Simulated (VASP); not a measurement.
Write the native input for VASP 6.6.1 that does the following.

* Task: relaxation of the atoms
* Functional: r2SCAN
* Potentials or basis: VASP PAW PBE potentials, release 64 (Pb_d, S)
* Cutoff: 520 eV
* k mesh: 8 × 8 × 3
* Occupations: fermi-dirac, width 0.01 eV
* Spin: no spin polarisation
* Dipole correction: no
* Further INCAR settings: ALGO = Normal; EDIFF = 1e-07; IBRION = 2; EDIFFG = -0.02; NSW = 80

System: PbS, a slab with vacuum.

```
Pb S
1.0
     2.94050   -2.90000    0.00000
     2.94050    2.90000    0.00000
    -1.08005    0.00000   11.70929
Pb S
2 2
Direct
  0.77560 0.77560 0.63638
  0.22440 0.22440 0.36362
  0.26840 0.26840 0.59860
  0.73160 0.73160 0.40140
```

One way to write it, as run:

POSCAR

```
PbS
1.0
    2.9405000000     -2.9000000000      0.0000000000
    2.9405000000      2.9000000000      0.0000000000
   -1.0800549142      0.0000000000     11.7092938464
Pb S
2 2
Direct
    0.7756000000      0.7756000000      0.6363800000
    0.2244000000      0.2244000000      0.3636200000
    0.2684000000      0.2684000000      0.5986000000
    0.7316000000      0.7316000000      0.4014000000
```

INCAR.step1

```
PREC = Accurate
ENCUT = 520
ISMEAR = -1
SIGMA = 0.01
LREAL = False
LASPH = True
NELM = 60
GGA = PE
ALGO = Normal
EDIFF = 1E-4
LWAVE = True
LCHARG = False
KPAR = 4
```

INCAR.step2

```
PREC = Accurate
ENCUT = 520
EDIFF = 1E-7
ISMEAR = -1
SIGMA = 0.01
LREAL = False
LASPH = True
NELM = 60
ALGO = Normal
ISIF = 2
LWAVE = False
LCHARG = False
METAGGA = R2SCAN
LMIXTAU = True
IBRION = 2
NSW = 80
EDIFFG = -0.02
ISTART = 1
KPAR = 4
```

KPOINTS

```
regular mesh
0
Gamma
  8 8 3
```

Potentials or basis: VASP PAW PBE potentials, release 64 (Pb_d, S).

The run is started by

```bash
$ cat potpaw_PBE.64/Pb_d/POTCAR potpaw_PBE.64/S/POTCAR > POTCAR
$ cp INCAR.step1 INCAR
$ mpirun -np 4 vasp_std > vasp.out
$ cp INCAR.step2 INCAR
$ mpirun -np 4 vasp_std > vasp.out
```

Results of the run:

- Energy gained by relaxing: 14.5 meV/atom
- Ionic steps: 9
- Largest force after relaxing: 0.008 eV/Å
- Band gap on the k mesh: 1.86 eV (least direct gap 2.04 eV)

Caveat: there is no dipole correction, which matters where the two faces differ; the PAW data sets were made with another functional, which shifts forces and pressure a little; spin-orbit coupling is left out, which moves the levels of the heavy elements.

Run time: 20 min on 4 MPI ranks on Intel(R) Xeon(R) 6975P-C (Granite Rapids), with other jobs on the host, peak memory 0.47 GiB a rank.
